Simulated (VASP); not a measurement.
Input of a VASP 6.6.1 run:

The input INCAR:

```
PREC = Accurate
ENCUT = 520
EDIFF = 1E-6
ISMEAR = -1
SIGMA = 0.05
LREAL = F
LASPH = T
NELM = 80
ALGO = Normal
ISIF = 2
LWAVE = F
LCHARG = F
GGA = PE
NBANDS = 8
```

KPOINTS

```
Automatic mesh
0
Gamma
  20 20 20
```

File POSCAR:

```
N
1.0
    0.0000000000      1.5340232491      1.5340232491
    1.5340232491      0.0000000000      1.5340232491
    1.5340232491      1.5340232491      0.0000000000
N
1
Direct
    0.0000000000      0.0000000000      0.0000000000
```

Potentials or basis: VASP PAW PBE potentials, release 64 (N).

Run with:

```bash
$ cat potpaw_PBE.64/N/POTCAR > POTCAR
$ mpirun -np 1 vasp_std > vasp.out
```

(1) Predict the pressure.

Results:

(1) 9.7 GPa.

Cost: the PBE single point behind this took 5.1 s on one MPI rank of Intel Xeon Platinum 8488C (Sapphire Rapids). The host was shared with other jobs.
